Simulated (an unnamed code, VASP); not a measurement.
## TiTe2: VASP beside the unnamed code

The input POSCAR:

```
TiTe2
1.0
    3.7770000000      0.0000000000      0.0000000000
   -1.8885000000      3.2709779501      0.0000000000
    0.0000000000      0.0000000000      6.4980000000
Ti Te
1 2
Direct
    0.0000000000      0.0000000000      0.0000000000
    0.6666666667      0.3333333333      0.2628000000
    0.3333333333      0.6666666667      0.7372000000
```

INCAR.step1

```
PREC     = Accurate       # precision mode
ENCUT    = 550            # plane-wave cutoff, eV
ISMEAR   = 0              # smearing method
SIGMA    = 0.1            # smearing width, eV
LREAL    = F              # projectors in reciprocal space
LASPH    = T              # aspherical terms in the spheres
NELM     = 120            # most SCF steps
NBANDS   = 19             # bands
GGA      = PE             # functional
ALGO     = Normal         # electronic algorithm
EDIFF    = 1E-5           # SCF threshold, eV
LWAVE    = T              # write WAVECAR
LCHARG   = F              # write CHGCAR
GGA_COMPAT= F
```

Contents of INCAR.step2:

```
PREC     = Accurate       # precision mode
ENCUT    = 550            # plane-wave cutoff, eV
EDIFF    = 1E-6           # SCF threshold, eV
ISMEAR   = 0              # smearing method
SIGMA    = 0.1            # smearing width, eV
LREAL    = F              # projectors in reciprocal space
LASPH    = T              # aspherical terms in the spheres
NELM     = 120            # most SCF steps
ALGO     = Normal         # electronic algorithm
ISIF     = 2              # what is computed and relaxed
LWAVE    = F              # write WAVECAR
LCHARG   = T              # write CHGCAR
METAGGA  = R2SCAN         # meta-GGA
LMIXTAU  = T            
LUSE_VDW = T            
IVDW_NL  = 2            
BPARAM   = 11.95        
CPARAM   = 0.0093       
LELF     = T              # ELF
LVHAR    = T            
NBANDS   = 19             # bands
ISTART   = 1            
GGA_COMPAT= F
```

File KPOINTS:

```
Automatic mesh
0
Gamma
  6 6 4
```

Input for the unnamed code:

```yaml
crystal:
  lattice:
    - [3.777, 0.0, 0.0]
    - [-1.8885, 3.2709779501, 0.0]
    - [0.0, 0.0, 6.498]
  atoms:
    - { symbol: Ti, position: [0.0, 0.0, 0.0] }
    - { symbol: Te, position: [0.6666666667, 0.3333333333, 0.2628] }
    - { symbol: Te, position: [0.3333333333, 0.6666666667, 0.7372] }
basis:
  ecutwfc: 500
kpoints:
  mp_grid: { grid: [6, 6, 4] }
hamiltonian:
  xc: r2scan
  dispersion: rvv10
scf:
  occupations: { method: gaussian, width: 0.1 }
output:
  forces: true
  stress: true
  eigenvalues: true
```

Alike in both runs: task single point; functional r2SCAN; dispersion rVV10; k mesh 6 × 6 × 4; occupations gaussian, width 0.1 eV; no spin polarisation.

|  | VASP | unnamed code |
| --- | --- | --- |
| version | VASP 6.6.1 | unnamed code |
| potentials or method | VASP PAW PBE potentials, release 64 (Ti_sv, Te) | scalar-relativistic, plane waves, PAW |
| plane-wave cutoff (eV) | 550 | 500 |
| valence electrons in the cell | 24 | 44 |

VASP gave:

```
gap on the k mesh at the Fermi level (eV)                     : none
pressure (GPa)                                                : 0.2
traceless stress, the component that is largest in VASP (GPa) : -0.35
rms of the force components (eV/Å)                            : 0.080
```

**Question.** Which values does the unnamed code return?

**Answer.** gap on the k mesh at the Fermi level (eV): none; pressure (GPa): -0.1; traceless stress, the component that is largest in VASP (GPa): -0.35; rms of the force components (eV/Å): 0.094.

VASP's potentials were made for PBE, not for r2SCAN. Atom by atom the forces differ by 0.014 eV/Å (rms over components). A gap of «none» marks a metal or a gap that the smearing closes. VASP's potentials hold 24 valence electrons a cell and the unnamed code's 44, so a difference there can come from the potentials and not from the codes.

Spin-orbit coupling is off throughout.

How long it took:

|  | VASP | unnamed code |
| --- | --- | --- |
| wall time | not given | 8.4 s |
| run on | 1 core | 1 thread |
| processor | virtual AMD Turin | Intel Xeon Platinum 8559C (Emerald Rapids) |
| launch command | `mpirun -np 1 vasp_std > vasp.out` | `dft run input.yaml --threads 1 --pin off --max-ram 3072MiB --backend cpu --events-out ev --progress --plain --runs-dir out` |

Each run was timed once on a host shared with other jobs, which can slow it. A run may also have computed things that aren't shown. The unnamed code was a development build.
